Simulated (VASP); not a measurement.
# ZnSe (F-43m) in VASP: single point with r2SCAN

Aim: the single point of ZnSe with r2SCAN.

Program: VASP 6.6.1. These are calculated values, not measurements. Logs are shortened: lines on timing, memory, paths and dates and some standing lists are left out, and cuts for length are marked.

## 1. The cell of the first run

The structure is cubic, space group F-43m (No. 216). Conventional cell: a = 5.930 Å, b = 5.930 Å, c = 5.930 Å, α = 90.00°, β = 90.00°, γ = 90.00°. Within 3.4 Å of Zn (site symmetry -43m) lie 4 Se at 2.57 Å. Se (site symmetry -43m) has 4 Zn at 2.57 Å within 3.4 Å.

## 2. Single point, r2SCAN

The input, POSCAR:

```
ZnSe
1.0
    0.0000000000      2.9650000000      2.9650000000
    2.9650000000      0.0000000000      2.9650000000
    2.9650000000      2.9650000000      0.0000000000
Zn Se
1 1
Direct
    0.0000000000      0.0000000000      0.0000000000
    0.2500000000      0.2500000000      0.2500000000
```

The input, INCAR.step1:

```
SYSTEM = ZnSe
PREC = Accurate ; ENCUT = 550
ISMEAR = 0 ; SIGMA = 0.02
LREAL = .False. ; LASPH = .True.
NELM = 120 ; NBANDS = 16
GGA = PE ; ALGO = Normal
EDIFF = 1E-5 ; LWAVE = .True.
LCHARG = .False. ; GGA_COMPAT = .False.
```

The input, INCAR.step2:

```
SYSTEM = ZnSe
PREC = Accurate ; ENCUT = 550
EDIFF = 1E-6 ; ISMEAR = 0
SIGMA = 0.02 ; LREAL = .False.
LASPH = .True. ; NELM = 120
ALGO = Normal ; ISIF = 2
LWAVE = .False. ; LCHARG = .True.
METAGGA = R2SCAN ; LMIXTAU = .True.
LELF = .True. ; LVHAR = .True.
NBANDS = 16 ; ISTART = 1
GGA_COMPAT = .False.
```

The input, KPOINTS:

```
Automatic mesh
0
Gamma
  8 8 8
  0 0 0
```

Potentials or basis: VASP PAW PBE potentials, release 64 (Zn, Se).

On the command line:

```sh
cat potpaw_PBE.64/Zn/POTCAR potpaw_PBE.64/Se/POTCAR > POTCAR
cp INCAR.step1 INCAR
mpirun -np 1 vasp_std > vasp.out
cp INCAR.step2 INCAR
mpirun -np 1 vasp_std > vasp.out
```

OUTCAR:

```text
SYSTEM = ZnSe
   PREC = Accurate
   ENCUT = 550
   EDIFF = 1E-6
   ISMEAR = 0
   LREAL = .False.
   LASPH = .True.
   NELM = 120
   ISIF = 2
   METAGGA = R2SCAN
   ISTART = 1

 ion  position               nearest neighbor table
   1  0.000  0.000  0.000-   2 2.57   2 2.57   2 2.57   2 2.57
   2  0.250  0.250  0.250-   1 2.57   1 2.57   1 2.57   1 2.57

  LATTYP: Found a face centered cubic cell.
 ALAT       =     5.9300000000

  Lattice vectors:

 A1 = (   0.0000000000,   2.9650000000,   2.9650000000)
 A2 = (   2.9650000000,   0.0000000000,   2.9650000000)
 A3 = (   2.9650000000,   2.9650000000,   0.0000000000)

Analysis of symmetry for initial positions (statically):
=====================================================================
 Subroutine PRICEL returns:
 Original cell was already a primitive cell.

 Routine SETGRP: Setting up the symmetry group for a
 face centered cubic supercell.

 Subroutine GETGRP returns: Found 24 space group operations
 (whereof 24 operations were pure point group operations)
 out of a pool of 48 trial point group operations.

The static configuration has the point symmetry T_d .

Analysis of symmetry for dynamics (positions and initial velocities):
=====================================================================
 Subroutine PRICEL returns:
 Original cell was already a primitive cell.

 Routine SETGRP: Setting up the symmetry group for a
 face centered cubic supercell.

 Subroutine GETGRP returns: Found 24 space group operations
 (whereof 24 operations were pure point group operations)
 out of a pool of 48 trial point group operations.

The dynamic configuration has the point symmetry T_d .

 Subroutine INISYM returns: Found 24 space group operations
 (whereof 24 operations are pure point group operations),
 and found     1 'primitive' translations

----------------------------------------------------------------------------------------

                                     Primitive cell

  volume of cell :      52.1320

  direct lattice vectors                    reciprocal lattice vectors
     0.000000000  2.965000000  2.965000000    -0.168634064  0.168634064  0.168634064
     2.965000000  0.000000000  2.965000000     0.168634064 -0.168634064  0.168634064
     2.965000000  2.965000000  0.000000000     0.168634064  0.168634064 -0.168634064

  length of vectors
     4.193143212  4.193143212  4.193143212     0.292082767  0.292082767  0.292082767

  position of ions in fractional coordinates (direct lattice)
     0.000000000  0.000000000  0.000000000
     0.250000000  0.250000000  0.250000000
[... 73 lines left out ...]
   LSORBIT =      F    spin-orbit coupling
   LASPH  =      T    aspherical Exc in radial PAW
   ENCUT  =  550.0 eV  40.42 Ry    6.36 a.u.   8.02  8.02  8.02*2*pi/ulx,y,z
   NELM   =    120;   NELMIN=  2; NELMDL=  0     # of ELM steps
   EDIFF  = 0.1E-05   stopping-criterion for ELM
   LREAL  =      F    real-space projection
   EDIFFG = 0.1E-04   stopping-criterion for IOM
   NSW    =      0    number of steps for IOM
   IBRION =     -1    ionic relax: 0-MD 1-quasi-New 2-CG
   NFREE  =      0    steps in history (QN), initial steepest desc. (CG)
   ISIF   =      2    stress and relaxation
   ISYM   =      2    0-nonsym 1-usesym 2-fastsym
   POTIM  = 0.5000    time-step for ionic-motion
   TEBEG  =    0.0;   TEEND  =   0.0 temperature during run
   PSTRESS=    0.0 pullay stress
   NELECT =      18.0000    total number of electrons
   NUPDOWN=      -1.0000    fix difference up-down
   EMIN   =  10.00;   EMAX   =-10.00  energy-range for DOS
   EFERMI =   0.00;   METHOD = LEGACY
   ISMEAR =     0;   SIGMA  =   0.02  broadening in eV -4-tet -1-fermi 0-gaus
   EFERMI_NEDOS =   21; number of points for ismear=-14 and -15
   IALGO  =     38    algorithm
   IMIX   =      4    mixing-type and parameters
     AMIX     =   0.40;   BMIX     =  1.00
     AMIX_MAG =   1.60;   BMIX_MAG =  1.00
  volume/ion in A,a.u.               =      26.07       175.90
  Fermi-wavevector in a.u.,A,eV,Ry     =   1.148500  2.170350 17.946793  1.319052
  Thomas-Fermi vector in A             =   2.285175
   LORBIT       =      0    0 simple, 1 ext, 2 COOP (PROOUT), +10 PAW based schemes
   METAGGA = R2SCAN    functional components
   LHFCALC =     F    Hartree Fock is set to
   AEXX    =    0.0000 exact exchange contribution
   IVDW    =     0    specifies the selected vdW correction
   LEPSILON=     F    determine dielectric tensor
   LRPA    =     F    only Hartree local field effects (RPA)
 non-spin polarized calculation
 Gauss-broadening in eV      SIGMA  =   0.02
  energy-cutoff  :      550.00
  volume of cell :       52.13
 maximum number of plane-waves:      1542
   NGX = 17   NGY = 17   NGZ = 17

 number of electron      17.9999985 magnetization

 Free energy of the ion-electron system (eV)
  ---------------------------------------------------
  ext. energy  EPLUGINS =         0.00000000
  ---------------------------------------------------
  free energy    TOTEN  =       -24.75465335 eV

  energy without entropy =      -24.75465335  energy(sigma->0) =      -24.75465335

 E-fermi :   0.3306     XC(G=0):  -9.2756

 val. band max:        0.2237168328   @ k =   0.0000   0.0000   0.0000
 cond. band min:       1.5296508830   @ k =   0.0000   0.0000   0.0000
 fundamental gap:      1.3059340502
 Fermi energy:         0.3305667678

 k-point     1 :       0.0000    0.0000    0.0000
  band No.  band energies     occupation
      1     -12.6846      2.00000
      2      -6.0837      2.00000
      3      -6.0837      2.00000
      4      -6.0837      2.00000
      5      -5.7972      2.00000
      6      -5.7972      2.00000
[... 433 lines left out ...]
      3      -5.9748      2.00000
      4      -5.8160      2.00000
      5      -5.7915      2.00000
      6      -5.6493      2.00000
[... 8 lines left out ...]
     15      13.1085      0.00000
     16      13.8577      0.00000

 [... further k-points ...]
[... 5 lines left out ...]
  --------------------------------------------------------------------------------------
  -------------------------------------------------------------------------------------
  Total       -2.1327203     -2.1327203     -2.1327203      0.0000000     -0.0000000      0.0000000
  in kB      -65.5451256    -65.5451256    -65.5451256      0.0000000     -0.0000000      0.0000000
  external PRESSURE =     -65.5451256 kB  Pullay stress =       0.0000000 kB

 VOLUME and BASIS-vectors are now :
 -----------------------------------------------------------------------------
  energy-cutoff  :      550.00
  volume of cell :       52.13
      direct lattice vectors                 reciprocal lattice vectors
     0.000000000  2.965000000  2.965000000    -0.168634064  0.168634064  0.168634064
     2.965000000  0.000000000  2.965000000     0.168634064 -0.168634064  0.168634064
     2.965000000  2.965000000  0.000000000     0.168634064  0.168634064 -0.168634064

 POSITION                                       TOTAL-FORCE (eV/Angst)
 -----------------------------------------------------------------------------------
      0.00000      0.00000      0.00000        -0.000000     -0.000000     -0.000000
      1.48250      1.48250      1.48250         0.000000      0.000000      0.000000
 -----------------------------------------------------------------------------------
    total drift:                               -0.000000     -0.000000     -0.000000

  FREE ENERGIE OF THE ION-ELECTRON SYSTEM (eV)
  ---------------------------------------------------
  free  energy   TOTEN  =       -24.7546533490 eV

  energy  without entropy=      -24.7546533490  energy(sigma->0) =      -24.75465335
```

OUTCAR.step1:

```text
SYSTEM = ZnSe
   PREC = Accurate
   ENCUT = 550
   ISMEAR = 0
   LREAL = .False.
   LASPH = .True.
[... 677 lines left out ...]
      0.00000      0.00000      0.00000        -0.000000     -0.000000     -0.000000
      1.48250      1.48250      1.48250         0.000000      0.000000      0.000000
 -----------------------------------------------------------------------------------
    total drift:                                0.000000      0.000000      0.000000

  FREE ENERGIE OF THE ION-ELECTRON SYSTEM (eV)
  ---------------------------------------------------
  free  energy   TOTEN  =        -5.9587851469 eV

  energy  without entropy=       -5.9587851469  energy(sigma->0) =       -5.95878515
```

Run time: 1.9 min. Hardware: 1 thread of Intel Xeon (Emerald Rapids), shared host; peak memory 0.2 GiB.

What came out:

```yaml
Free_energy: -24.7547 eV
Pressure: -6.6 GPa
Band_gap_on_the_k_mesh: 1.31 eV
```

Caveat: the cell stands under tension; the PAW data sets were made with another functional, which shifts forces and pressure a little.
